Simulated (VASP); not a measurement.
# Br (Fd-3m) in VASP: relaxation of cell and atoms with PBEsol

Aim: the relaxation of cell and atoms of Br with PBEsol.

All numbers are computed with VASP 6.6.1; they aren't measurements. Logs are shortened: lines on timing, memory, paths and dates and some standing lists are left out, and cuts for length are marked.

**1. The cell of the first run**

Symmetry: Fd-3m, No. 227, cubic system. Conventional cell: a = 4.957 Å, b = 4.957 Å, c = 4.957 Å, α = 90.00°, β = 90.00°, γ = 90.00°. Within 2.8 Å of Br (site symmetry -43m) lie 4 Br at 2.15 Å.

**2. Relaxation of cell and atoms, PBEsol, target pressure 140 GPa, at which the enthalpy is minimised**

INCAR reads:

```
SYSTEM = Br
PREC = Accurate ; ENCUT = 500
EDIFF = 1E-7 ; ISMEAR = -1
SIGMA = 0.08 ; LREAL = .False.
LASPH = .True. ; NELM = 120
ALGO = Normal ; ISIF = 3
LWAVE = .False. ; LCHARG = .False.
GGA = PS ; IBRION = 2
NSW = 32 ; EDIFFG = -0.005
PSTRESS = 1400.0 ; GGA_COMPAT = .False.
NELMIN = 4
```

KPOINTS reads:

```
regular mesh
0
Gamma
  13 13 13
  0 0 0
```

POSCAR reads:

```
Br
1.0
    0.0000000000      2.4786037973      2.4786037973
    2.4786037973      0.0000000000      2.4786037973
    2.4786037973      2.4786037973      0.0000000000
Br
2
Direct
   -0.1250000000     -0.1250000000     -0.1250000000
    0.1250000000      0.1250000000      0.1250000000
```

Potentials or basis: VASP PAW PBE potentials, release 64 (Br).

On the command line:

```console
$ cat potpaw_PBE.64/Br/POTCAR > POTCAR
$ mpirun -np 1 vasp_std > vasp.out
```

OUTCAR:

```text
SYSTEM = Br
   PREC = Accurate
   ENCUT = 500
   EDIFF = 1E-7
   ISMEAR = -1
   LREAL = .False.
   LASPH = .True.
   NELM = 120
   ISIF = 3
   GGA = PS
   IBRION = 2
   NSW = 32
   EDIFFG = -0.005
   PSTRESS = 1400.0
   NELMIN = 4

 ion  position               nearest neighbor table
   1  0.875  0.875  0.875-   2 2.15   2 2.15   2 2.15   2 2.15
   2  0.125  0.125  0.125-   1 2.15   1 2.15   1 2.15   1 2.15

  LATTYP: Found a face centered cubic cell.
 ALAT       =     4.9572075946

  Lattice vectors:

 A1 = (   0.0000000000,   2.4786037973,   2.4786037973)
 A2 = (   2.4786037973,   0.0000000000,   2.4786037973)
 A3 = (   2.4786037973,   2.4786037973,   0.0000000000)

Analysis of symmetry for initial positions (statically):
=====================================================================
 Subroutine PRICEL returns:
 Original cell was already a primitive cell.

 Routine SETGRP: Setting up the symmetry group for a
 face centered cubic supercell.

 Subroutine GETGRP returns: Found 48 space group operations
 (whereof 12 operations were pure point group operations)
 out of a pool of 48 trial point group operations.

The static configuration has the point symmetry D_3d.
 The point group associated with its full space group is O_h .

Analysis of symmetry for dynamics (positions and initial velocities):
=====================================================================
 Subroutine PRICEL returns:
 Original cell was already a primitive cell.

 Routine SETGRP: Setting up the symmetry group for a
 face centered cubic supercell.

 Subroutine GETGRP returns: Found 48 space group operations
 (whereof 12 operations were pure point group operations)
 out of a pool of 48 trial point group operations.

The dynamic configuration has the point symmetry D_3d.
 The point group associated with its full space group is O_h .

 Subroutine INISYM returns: Found 48 space group operations
 (whereof 12 operations are pure point group operations),
 and found     1 'primitive' translations

----------------------------------------------------------------------------------------

                                     Primitive cell

  volume of cell :      30.4545

  direct lattice vectors                    reciprocal lattice vectors
     0.000000000  2.478603797  2.478603797    -0.201726472  0.201726472  0.201726472
     2.478603797  0.000000000  2.478603797     0.201726472 -0.201726472  0.201726472
     2.478603797  2.478603797  0.000000000     0.201726472  0.201726472 -0.201726472

  length of vectors
     3.505275106  3.505275106  3.505275106     0.349400499  0.349400499  0.349400499

  position of ions in fractional coordinates (direct lattice)
     0.875000000  0.875000000  0.875000000
     0.125000000  0.125000000  0.125000000

  ion indices of the primitive-cell ions
   primitive index   ion index
                 1           1
                 2           2

----------------------------------------------------------------------------------------

 KPOINTS: regular mesh

Automatic generation of k-mesh.
 Grid dimensions read from file:
 generate k-points for:   13   13   13

 Generating k-lattice:

  Cartesian coordinates                     Fractional coordinates (reciprocal lattice)
    -0.015517421  0.015517421  0.015517421     0.076923077  0.000000000  0.000000000
     0.015517421 -0.015517421  0.015517421     0.000000000  0.076923077  0.000000000
     0.015517421  0.015517421 -0.015517421     0.000000000  0.000000000  0.076923077

  Length of vectors
     0.026876961  0.026876961  0.026876961

  Shift w.r.t. Gamma in fractional coordinates (k-lattice)
     0.000000000  0.000000000  0.000000000

 Subroutine IBZKPT returns following result:
 ===========================================

 Found     84 irreducible k-points:

 Following reciprocal coordinates:
            Coordinates               Weight
  0.000000  0.000000  0.000000      1.000000
  0.076923  0.000000  0.000000      8.000000
  0.153846  0.000000  0.000000      8.000000
  0.230769  0.000000  0.000000      8.000000
  0.307692  0.000000  0.000000      8.000000
  0.384615  0.000000  0.000000      8.000000
[... 16 lines left out ...]
  0.384615  0.153846  0.000000     24.000000
  0.461538  0.153846  0.000000     24.000000
 [... further k-points ...]
   k-points           NKPTS =     84   k-points in BZ     NKDIM =     84   number of bands    NBANDS=     11
   number of dos      NEDOS =    301   number of ions     NIONS =      2
   total plane-waves  NPLWV =  21952
   dimension x,y,z NGX =    28 NGY =   28 NGZ =   28
   dimension x,y,z NGXF=    56 NGYF=   56 NGZF=   56
   ions per type =               2
   NGX,Y,Z   is equivalent  to a cutoff of  13.28, 13.28, 13.28 a.u.
   NGXF,Y,Z  is equivalent  to a cutoff of  26.56, 26.56, 26.56 a.u.
 SYSTEM =  Br
   PREC   = accura    normal or accurate (medium, high low for compatibility)
   ISTART =      0    job   : 0-new  1-cont  2-samecut
   ICHARG =      2    charge: 1-file 2-atom 10-const
   ISPIN  =      1    spin polarized calculation?
   LNONCOLLINEAR =      F non collinear calculations
   LSORBIT =      F    spin-orbit coupling
   LASPH  =      T    aspherical Exc in radial PAW
   ENCUT  =  500.0 eV  36.75 Ry    6.06 a.u.   6.39  6.39  6.39*2*pi/ulx,y,z
   NELM   =    120;   NELMIN=  4; NELMDL= -5     # of ELM steps
   EDIFF  = 0.1E-06   stopping-criterion for ELM
   LREAL  =      F    real-space projection
   EDIFFG = -.5E-02   stopping-criterion for IOM
   NSW    =     32    number of steps for IOM
   IBRION =      2    ionic relax: 0-MD 1-quasi-New 2-CG
   NFREE  =      1    steps in history (QN), initial steepest desc. (CG)
   ISIF   =      3    stress and relaxation
   ISYM   =      2    0-nonsym 1-usesym 2-fastsym
   POTIM  = 0.5000    time-step for ionic-motion
   TEBEG  =    0.0;   TEEND  =   0.0 temperature during run
   PSTRESS= 1400.0 pullay stress
   NELECT =      14.0000    total number of electrons
   NUPDOWN=      -1.0000    fix difference up-down
   EMIN   =  10.00;   EMAX   =-10.00  energy-range for DOS
   EFERMI =   0.00;   METHOD = LEGACY
   ISMEAR =    -1;   SIGMA  =   0.08  broadening in eV -4-tet -1-fermi 0-gaus
   EFERMI_NEDOS =   21; number of points for ismear=-14 and -15
   IALGO  =     38    algorithm
   IMIX   =      4    mixing-type and parameters
     AMIX     =   0.40;   BMIX     =  1.00
     AMIX_MAG =   1.60;   BMIX_MAG =  1.00
  volume/ion in A,a.u.               =      15.23       102.76
  Fermi-wavevector in a.u.,A,eV,Ry     =   1.263476  2.387624 21.719961  1.596372
  Thomas-Fermi vector in A             =   2.396831
   LORBIT       =      0    0 simple, 1 ext, 2 COOP (PROOUT), +10 PAW based schemes
   GGA     = PS    functional components
   LHFCALC =     F    Hartree Fock is set to
   AEXX    =    0.0000 exact exchange contribution
   IVDW    =     0    specifies the selected vdW correction
   LEPSILON=     F    determine dielectric tensor
   LRPA    =     F    only Hartree local field effects (RPA)
 conjugate gradient relaxation of ions
 non-spin polarized calculation
  energy-cutoff  :      500.00
  volume of cell :       30.45
 maximum number of plane-waves:       791
 NGX is ok and might be reduce to    28

--------------------------------------- Ionic step        1  -------------------------------------------

 number of electron      14.0000001 magnetization

 Free energy of the ion-electron system (eV)
  ---------------------------------------------------
  ext. energy  EPLUGINS =         0.00000000
  ---------------------------------------------------
  free energy    TOTEN  =         7.24307118 eV

  energy without entropy =        7.27008098  energy(sigma->0) =        7.25657608

------------------------ aborting loop because EDIFF is reached ----------------------------------------

  FORCE on cell =-STRESS in cart. coord.  units (eV):
  Direction    XX          YY          ZZ          XY          YZ          ZX
  --------------------------------------------------------------------------------------
  -------------------------------------------------------------------------------------
  Total       26.7216328     26.7216328     26.7216328     -0.0000000     -0.0000000      0.0000000
  in kB     1405.7958139   1405.7958139   1405.7958139     -0.0000000     -0.0000000      0.0000000
  external PRESSURE =       5.7958139 kB  Pullay stress =    1400.0000000 kB
[... 61 lines left out ...]
  enthalpy is  TOTEN    =        33.8562312942 eV   P V=       26.8241807548

--------------------------------------- Ionic step        3  -------------------------------------------

 number of electron      14.0000001 magnetization

 Free energy of the ion-electron system (eV)
  ---------------------------------------------------
  ext. energy  EPLUGINS =         0.00000000
  ---------------------------------------------------
  free energy    TOTEN  =         7.20692367 eV

  energy without entropy =        7.23400315  energy(sigma->0) =        7.22046341

 E-fermi :  10.6108     XC(G=0): -11.8057

 val. band max:       10.5899697544   @ k =  -0.3846   0.3077   0.1538
 cond. band min:      10.6246069797   @ k =  -0.3077   0.3077   0.0769
 fundamental gap:      0.0346372253
 Fermi energy:        10.6107951306

 k-point     1 :       0.0000    0.0000    0.0000
  band No.  band energies     occupation
      1     -14.0246      2.00000
      2      -0.0362      2.00000
      3       2.1435      2.00000
      4       2.1435      2.00000
      5       2.1435      2.00000
      6       6.6598      2.00000
      7       6.6598      2.00000
      8       6.6598      2.00000
      9      14.1734      0.00000
     10      16.7106      0.00000
     11      16.7106      0.00000
[... 309 lines left out ...]
 k-point    24 :       0.4615    0.1538    0.0000
  band No.  band energies     occupation
      1     -11.7889      2.00000
      2      -7.1036      2.00000
      3      -0.5545      2.00000
      4       0.3145      2.00000
      5       4.7290      2.00000
      6       8.0826      2.00000
      7       9.6308      1.99999
      8      11.5785      0.00001
      9      16.5384      0.00000
     10      17.2043      0.00000
     11      19.0678      0.00000

 [... further k-points ...]

------------------------ aborting loop because EDIFF is reached ----------------------------------------

  FORCE on cell =-STRESS in cart. coord.  units (eV):
  Direction    XX          YY          ZZ          XY          YZ          ZX
  --------------------------------------------------------------------------------------
  -------------------------------------------------------------------------------------
  Total       26.6483646     26.6483646     26.6483646      0.0000000     -0.0000000      0.0000000
  in kB     1400.0433718   1400.0433718   1400.0433718      0.0000000     -0.0000000      0.0000000
  external PRESSURE =       0.0433718 kB  Pullay stress =    1400.0000000 kB
[... 17 lines left out ...]
  FREE ENERGIE OF THE ION-ELECTRON SYSTEM (eV)
  ---------------------------------------------------
  free  energy   TOTEN  =         7.2069236686 eV

  energy  without entropy=        7.2340031537  energy(sigma->0) =        7.22046341

  enthalpy is  TOTEN    =        33.8544627167 eV   P V=       26.6475390481

 reached required accuracy - stopping structural energy minimisation
```

Wall time 53 s (1 thread of Intel Xeon 8481C, shared host); peak memory 0.17 GiB.

Results:

```
Free energy                                                : 7.2069 eV
Relaxed volume                                             : 15.25 Å³/atom
Relaxed cell                                               : a = 3.507 Å, b = 3.507 Å, c = 3.507 Å, α = 60.00°, β = 60.00°, γ = 60.00°
Space group after relaxing (to 0.1 Å)                      : Fd-3m (No. 227)
Energy change on relaxing (the run minimises the enthalpy) : -18.1 meV/atom
Ionic steps                                                : 3
Pressure after relaxing                                    : 140.0 GPa
Band gap on the k mesh                                     : zero (bands 7 and 8 overlap by 7.04 eV)
```

Step by step:
```
step  energy change (eV)  largest force (eV/Å)  pressure (GPa)  volume (Å³)
   1              0.0000                0.0000          140.58        30.45
   2             -0.2110                0.0000          137.21        30.70
   3             -0.0361                0.0000          140.00        30.50
```

Final structure:
```xyz
2
Lattice="0.0000 2.4797 2.4797 2.4797 0.0000 2.4797 2.4797 2.4797 0.0000" Properties=species:S:1:pos:R:3 pbc="T T T"
Br    4.3395    4.3395    4.3395
Br    0.6199    0.6199    0.6199
```

Levels at points of the mesh, in eV from the Fermi level:
```tsv
k point	band 4	band 5	band 6	band 7	band 8	band 9	band 10	band 11
(0.00, 0.00, 0.00)	-8.47	-8.47	-3.95	-3.95	-3.95	3.56	6.10	6.10
```

Caveat: the cell is relaxed towards a set pressure, so the run minimises the enthalpy, not the energy; the PAW data sets were made with another functional, which shifts forces and pressure a little.

The gap in the log of VASP goes by the Fermi energy; the results here count the filled bands.